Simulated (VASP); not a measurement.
# CuF (Pm-3m) in VASP: single point with PBE

Aim: the single point of CuF with PBE.

All numbers are computed with VASP 6.6.1; they aren't measurements. Logs are shortened: lines on timing, memory, paths and dates and some standing lists are left out, and cuts for length are marked.

### Step 1. The cell of the first run

The structure is cubic, space group Pm-3m (No. 221). Conventional cell: a = 2.925 Å, b = 2.925 Å, c = 2.925 Å, α = 90.00°, β = 90.00°, γ = 90.00°. F (site symmetry m-3m) has 8 Cu at 2.53 Å and 6 F at 2.93 Å within 3.3 Å. Within 3.3 Å of Cu (site symmetry m-3m) lie 8 F at 2.53 Å and 6 Cu at 2.93 Å.

### Step 2. Single point, PBE

Input file INCAR:

```
SYSTEM = CuF
ALGO = Normal ; EDIFF = 1E-6
ENCUT = 600 ; GGA = PE
GGA_COMPAT = .False. ; ISIF = 2
ISMEAR = 1 ; LASPH = .True.
LCHARG = .False. ; LREAL = .False.
LWAVE = .False. ; NBANDS = 16
NELM = 120 ; PREC = Accurate
SIGMA = 0.198
```

Input file KPOINTS:

```
k-points
0
Gamma
  11 11 11
  0 0 0
```

Input file POSCAR:

```
CuF
1.0
    2.9250080000      0.0000000000      0.0000000000
    0.0000000000      2.9250080000      0.0000000000
    0.0000000000      0.0000000000      2.9250080000
F Cu
1 1
Direct
    0.5000000000      0.5000000000      0.5000000000
    0.0000000000      0.0000000000      0.0000000000
```

Potentials or basis: VASP PAW PBE potentials, release 64 (F, Cu).

Launch:

```bash
> cat potpaw_PBE.64/F/POTCAR potpaw_PBE.64/Cu/POTCAR > POTCAR
> mpirun -np 1 vasp_std > vasp.out
```

OUTCAR:

```text
SYSTEM = CuF
   EDIFF = 1E-6
   ENCUT = 600
   GGA = PE
   ISIF = 2
   ISMEAR = 1
   LASPH = .True.
   LREAL = .False.
   NELM = 120
   PREC = Accurate

 ion  position               nearest neighbor table
   1  0.500  0.500  0.500-
   2  0.000  0.000  0.000-

  LATTYP: Found a simple cubic cell.
 ALAT       =     2.9250080000

  Lattice vectors:

 A1 = (   2.9250080000,   0.0000000000,   0.0000000000)
 A2 = (   0.0000000000,   2.9250080000,   0.0000000000)
 A3 = (   0.0000000000,   0.0000000000,   2.9250080000)

Analysis of symmetry for initial positions (statically):
=====================================================================
 Subroutine PRICEL returns:
 Original cell was already a primitive cell.

 Routine SETGRP: Setting up the symmetry group for a
 simple cubic supercell.

 Subroutine GETGRP returns: Found 48 space group operations
 (whereof 48 operations were pure point group operations)
 out of a pool of 48 trial point group operations.

The static configuration has the point symmetry O_h .

Analysis of symmetry for dynamics (positions and initial velocities):
=====================================================================
 Subroutine PRICEL returns:
 Original cell was already a primitive cell.

 Routine SETGRP: Setting up the symmetry group for a
 simple cubic supercell.

 Subroutine GETGRP returns: Found 48 space group operations
 (whereof 48 operations were pure point group operations)
 out of a pool of 48 trial point group operations.

The dynamic configuration has the point symmetry O_h .

 Subroutine INISYM returns: Found 48 space group operations
 (whereof 48 operations are pure point group operations),
 and found     1 'primitive' translations

----------------------------------------------------------------------------------------

                                     Primitive cell

  volume of cell :      25.0254

  direct lattice vectors                    reciprocal lattice vectors
     2.925008000  0.000000000  0.000000000     0.341879407  0.000000000  0.000000000
     0.000000000  2.925008000  0.000000000     0.000000000  0.341879407  0.000000000
     0.000000000  0.000000000  2.925008000     0.000000000  0.000000000  0.341879407

  length of vectors
     2.925008000  2.925008000  2.925008000     0.341879407  0.341879407  0.341879407

  position of ions in fractional coordinates (direct lattice)
     0.500000000  0.500000000  0.500000000
     0.000000000  0.000000000  0.000000000

  ion indices of the primitive-cell ions
   primitive index   ion index
                 1           1
                 2           2

----------------------------------------------------------------------------------------

 KPOINTS: k-points

Automatic generation of k-mesh.
 Grid dimensions read from file:
 generate k-points for:   11   11   11

 Generating k-lattice:

  Cartesian coordinates                     Fractional coordinates (reciprocal lattice)
     0.031079946  0.000000000  0.000000000     0.090909091  0.000000000  0.000000000
     0.000000000  0.031079946  0.000000000     0.000000000  0.090909091  0.000000000
     0.000000000  0.000000000  0.031079946     0.000000000  0.000000000  0.090909091

  Length of vectors
     0.031079946  0.031079946  0.031079946

  Shift w.r.t. Gamma in fractional coordinates (k-lattice)
     0.000000000  0.000000000  0.000000000

 Subroutine IBZKPT returns following result:
 ===========================================

 Found     56 irreducible k-points:

 Following reciprocal coordinates:
            Coordinates               Weight
  0.000000  0.000000  0.000000      1.000000
  0.090909  0.000000  0.000000      6.000000
  0.181818  0.000000  0.000000      6.000000
  0.272727  0.000000  0.000000      6.000000
  0.363636  0.000000  0.000000      6.000000
  0.454545  0.000000  0.000000      6.000000
[... 16 lines left out ...]
  0.181818  0.090909  0.090909     24.000000
  0.272727  0.090909  0.090909     24.000000
 [... further k-points ...]
   k-points           NKPTS =     56   k-points in BZ     NKDIM =     56   number of bands    NBANDS=     16
   number of dos      NEDOS =    301   number of ions     NIONS =      2
   total plane-waves  NPLWV =  13824
   dimension x,y,z NGX =    24 NGY =   24 NGZ =   24
   dimension x,y,z NGXF=    48 NGYF=   48 NGZF=   48
   ions per type =               1   1
   NGX,Y,Z   is equivalent  to a cutoff of  13.64, 13.64, 13.64 a.u.
   NGXF,Y,Z  is equivalent  to a cutoff of  27.28, 27.28, 27.28 a.u.
 SYSTEM =  CuF
   PREC   = accura    normal or accurate (medium, high low for compatibility)
   ISTART =      0    job   : 0-new  1-cont  2-samecut
   ICHARG =      2    charge: 1-file 2-atom 10-const
   ISPIN  =      1    spin polarized calculation?
   LNONCOLLINEAR =      F non collinear calculations
   LSORBIT =      F    spin-orbit coupling
   LASPH  =      T    aspherical Exc in radial PAW
   ENCUT  =  600.0 eV  44.10 Ry    6.64 a.u.   5.84  5.84  5.84*2*pi/ulx,y,z
   NELM   =    120;   NELMIN=  2; NELMDL= -5     # of ELM steps
   EDIFF  = 0.1E-05   stopping-criterion for ELM
   LREAL  =      F    real-space projection
   EDIFFG = 0.1E-04   stopping-criterion for IOM
   NSW    =      0    number of steps for IOM
   IBRION =     -1    ionic relax: 0-MD 1-quasi-New 2-CG
   NFREE  =      0    steps in history (QN), initial steepest desc. (CG)
   ISIF   =      2    stress and relaxation
   ISYM   =      2    0-nonsym 1-usesym 2-fastsym
   POTIM  = 0.5000    time-step for ionic-motion
   TEBEG  =    0.0;   TEEND  =   0.0 temperature during run
   PSTRESS=    0.0 pullay stress
   NELECT =      18.0000    total number of electrons
   NUPDOWN=      -1.0000    fix difference up-down
   EMIN   =  10.00;   EMAX   =-10.00  energy-range for DOS
   EFERMI =   0.00;   METHOD = LEGACY
   ISMEAR =     1;   SIGMA  =   0.20  broadening in eV -4-tet -1-fermi 0-gaus
   EFERMI_NEDOS =   21; number of points for ismear=-14 and -15
   IALGO  =     38    algorithm
   IMIX   =      4    mixing-type and parameters
     AMIX     =   0.40;   BMIX     =  1.00
     AMIX_MAG =   1.60;   BMIX_MAG =  1.00
  volume/ion in A,a.u.               =      12.51        84.44
  Fermi-wavevector in a.u.,A,eV,Ry     =   1.466804  2.771857 29.273105  2.151513
  Thomas-Fermi vector in A             =   2.582497
   LORBIT       =      0    0 simple, 1 ext, 2 COOP (PROOUT), +10 PAW based schemes
   GGA     = PE    functional components
   LHFCALC =     F    Hartree Fock is set to
   AEXX    =    0.0000 exact exchange contribution
   IVDW    =     0    specifies the selected vdW correction
   LEPSILON=     F    determine dielectric tensor
   LRPA    =     F    only Hartree local field effects (RPA)
 non-spin polarized calculation
 Methfessel and Paxton  Order N= 1 SIGMA  =   0.20
  energy-cutoff  :      600.00
  volume of cell :       25.03
 maximum number of plane-waves:       851
 NGX is ok and might be reduce to    24

 number of electron      17.9999980 magnetization

 Free energy of the ion-electron system (eV)
  ---------------------------------------------------
  ext. energy  EPLUGINS =         0.00000000
  ---------------------------------------------------
  free energy    TOTEN  =        -6.87483218 eV

  energy without entropy =       -6.90115118  energy(sigma->0) =       -6.88360518

 E-fermi :   2.8298     XC(G=0): -10.7558

 val. band max:        2.8004528933   @ k =   0.4545   0.4545   0.3636
 cond. band min:       2.9084090785   @ k =   0.1818   0.0909   0.0000
 fundamental gap:      0.1079561853
 Fermi energy:         2.8298166014

 k-point     1 :       0.0000    0.0000    0.0000
  band No.  band energies     occupation
      1     -19.9809      2.00000
      2      -0.7485      2.00000
      3      -0.7485      2.00000
      4      -0.7485      2.00000
      5       1.0369      2.00000
      6       1.4759      2.00000
[... 8 lines left out ...]
     15      17.9236      0.00000
     16      29.5575      0.00000

 k-point     2 :       0.0909    0.0000    0.0000
  band No.  band energies     occupation
      1     -19.9623      2.00000
      2      -1.1633      2.00000
      3      -0.7521      2.00000
      4      -0.7521      2.00000
      5       1.4448      2.00000
      6       1.4879      2.00000
[... 8 lines left out ...]
     15      19.6083      0.00000
     16      29.5674      0.00000

 k-point     3 :       0.1818    0.0000    0.0000
  band No.  band energies     occupation
      1     -19.9120      2.00000
      2      -1.9010      2.00000
      3      -0.7626      2.00000
      4      -0.7626      2.00000
      5       1.5202      2.00000
      6       1.7696      2.00000
[... 8 lines left out ...]
     15      21.5014      0.00000
     16      27.1208      0.00000

 k-point     4 :       0.2727    0.0000    0.0000
  band No.  band energies     occupation
      1     -19.8450      2.00000
      2      -2.5924      2.00000
      3      -0.7769      2.00000
      4      -0.7769      2.00000
      5       1.5628      2.00000
      6       2.0672      2.00000
[... 8 lines left out ...]
     15      23.3556      0.00000
     16      24.9852      0.00000

 k-point     5 :       0.3636    0.0000    0.0000
  band No.  band energies     occupation
      1     -19.7822      2.00000
      2      -3.1104      2.00000
      3      -0.7907      2.00000
      4      -0.7907      2.00000
      5       1.6022      2.00000
      6       2.3267      2.00192
[... 8 lines left out ...]
     15      23.2115      0.00000
     16      25.1469      0.00000

 k-point     6 :       0.4545    0.0000    0.0000
  band No.  band energies     occupation
      1     -19.7443      2.00000
      2      -3.3864      2.00000
      3      -0.7993      2.00000
      4      -0.7993      2.00000
      5       1.6258      2.00000
      6       2.4744      2.02926
[... 8 lines left out ...]
     15      21.9660      0.00000
     16      26.6798      0.00000
[... 267 lines left out ...]
 k-point    21 :       0.4545    0.4545    0.0000
  band No.  band energies     occupation
      1     -19.5690      2.00000
      2      -2.2871      2.00000
      3      -2.2358      2.00000
      4      -0.3986      2.00000
      5       1.6275      2.00000
      6       1.9237      2.00000
[... 8 lines left out ...]
     15      24.8046      0.00000
     16      25.3609      0.00000

 k-point    22 :       0.0909    0.0909    0.0909
  band No.  band energies     occupation
      1     -19.9262      2.00000
      2      -1.4281      2.00000
      3      -0.9174      2.00000
      4      -0.9174      2.00000
      5       1.6250      2.00000
      6       1.6250      2.00000
[... 8 lines left out ...]
     15      20.3960      0.00000
     16      27.7108      0.00000

 k-point    23 :       0.1818    0.0909    0.0909
  band No.  band energies     occupation
      1     -19.8778      2.00000
      2      -1.9033      2.00000
      3      -1.0014      2.00000
      4      -0.9162      2.00000
      5       1.6387      2.00000
      6       1.8357      2.00000
[... 8 lines left out ...]
     15      22.3474      0.00000
     16      25.9601      0.00000

 k-point    24 :       0.2727    0.0909    0.0909
  band No.  band energies     occupation
      1     -19.8134      2.00000
      2      -2.5000      2.00000
      3      -0.9649      2.00000
      4      -0.9159      2.00000
      5       1.6586      2.00000
      6       2.1008      2.00000
[... 8 lines left out ...]
     15      24.2802      0.00000
     16      24.7279      0.00000

 [... further k-points ...]
[... 5 lines left out ...]
  --------------------------------------------------------------------------------------
  -------------------------------------------------------------------------------------
  Total       -1.5208001     -1.5208001     -1.5208001      0.0000000      0.0000000      0.0000000
  in kB      -97.3647030    -97.3647030    -97.3647030      0.0000000      0.0000000      0.0000000
  external PRESSURE =     -97.3647030 kB  Pullay stress =       0.0000000 kB

 VOLUME and BASIS-vectors are now :
 -----------------------------------------------------------------------------
  energy-cutoff  :      600.00
  volume of cell :       25.03
      direct lattice vectors                 reciprocal lattice vectors
     2.925008000  0.000000000  0.000000000     0.341879407  0.000000000  0.000000000
     0.000000000  2.925008000  0.000000000     0.000000000  0.341879407  0.000000000
     0.000000000  0.000000000  2.925008000     0.000000000  0.000000000  0.341879407

 POSITION                                       TOTAL-FORCE (eV/Angst)
 -----------------------------------------------------------------------------------
      1.46250      1.46250      1.46250         0.000000      0.000000      0.000000
      0.00000      0.00000      0.00000         0.000000      0.000000      0.000000
 -----------------------------------------------------------------------------------
    total drift:                                0.000000      0.000000     -0.000000

  FREE ENERGIE OF THE ION-ELECTRON SYSTEM (eV)
  ---------------------------------------------------
  free  energy   TOTEN  =        -6.8748321842 eV

  energy  without entropy=       -6.9011511764  energy(sigma->0) =       -6.88360518
```

Wall time 12 s (1 thread of Intel Xeon 8481C, shared host); peak memory 0.15 GiB.

Results:

```yaml
Free_energy: -6.8748 eV
Pressure: -9.7 GPa
Band_gap_on_the_k_mesh: zero (bands 9 and 10 overlap by 0.22 eV)
```

Caveat: the cell stands under tension; semilocal functionals underestimate gaps, and a narrow one can read as zero. With open d or f shells a metallic result of PBE can be an artefact of self-interaction; +U or a hybrid may open a gap.

The gap in the log of VASP goes by the Fermi energy; the results here count the filled bands.